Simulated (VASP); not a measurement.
CdF2:

```
Cd F
1.0
     1.84455    1.06495    3.30802
    -1.84455    1.06495    3.30802
     0.00000   -2.12990    3.30802
Cd F
1 2
Cartesian
  0.0000 0.0000 0.0000
  0.0000 0.0000 1.6941
  0.0000 0.0000 8.2300
```

```yaml
Program: VASP 6.6.1
Task: relaxation of cell and atoms
Functional: PBE
Potentials_or_basis: VASP PAW PBE potentials, release 64 (Cd, F)
Cutoff: 600 eV
k_mesh: 6 × 6 × 6
Occupations: gaussian, width 0.1 eV
Spin: no spin polarisation
```

At the start: pressure 73.4 GPa; volume 13.00 Å³/atom.

Question: Where does the relaxation end?

Answer: Over 24 steps the energy falls by 1930.9 meV/atom and the volume is 13.80 Å³/atom (+6.1 %); space group R-3m (No. 166, to 0.1 Å) before, Fm-3m (No. 225, to 0.1 Å).

The path:
```
step  energy change (eV)  largest force (eV/Å)  pressure (GPa)  volume (Å³)
   1              0.0000               11.5026           73.40        38.99
   2              0.2601                1.9790          -30.66        80.03
   3             -3.4722                2.1237          -12.70        54.04
   4             -3.5868                2.1222          -11.05        52.41
   5             -3.8238                2.4987            1.70        45.45
   6             -3.8389                2.3516           -1.49        46.58
   7             -3.8372                2.3995           -0.37        46.16
   8             -4.7292                1.8303           -2.29        47.07
   9             -5.3124                1.2284           -2.54        47.78
  10             -5.3736                1.1067           -2.25        47.85
  11             -5.3779                1.0772           -2.12        47.84
  12             -5.5972                0.3421           -5.58        46.44
  13             -5.6841                0.0953           -6.36        45.19
  14             -5.6959                0.2750           -6.04        44.60
  15             -5.6858                0.4676            7.38        38.64
  16             -5.7557                0.3277           -0.58        41.54
  17             -5.7694                0.2100           -0.34        41.48
  18             -5.7794                0.0048            0.22        41.38
  19             -5.7796                0.0315            0.29        41.37
  20             -5.7871                0.0370           -0.36        41.61
  21             -5.7898                0.0641           -1.04        41.87
  22             -5.7896                0.0460            1.33        40.80
  23             -5.7922                0.0577            0.08        41.34
  24             -5.7927                0.0196           -0.04        41.39
```

Final structure:
```
CELL_PARAMETERS angstrom
1.94151 1.12093 3.16946
-1.94151 1.12093 3.16946
0.00000 -2.24187 3.16946
ATOMIC_POSITIONS crystal
Cd 0.00000 0.00000 0.00000
F 0.24964 0.24964 0.24964
F 0.75036 0.75036 0.75036
```

The PBE cell relaxation behind this (3 atoms in its input) took 2.3 min (wall time) on one MPI rank of Intel Xeon 6975P-C (Granite Rapids). Command: `mpirun -np 1 vasp_std > vasp.out`. The host was shared with other jobs, which can slow a run.
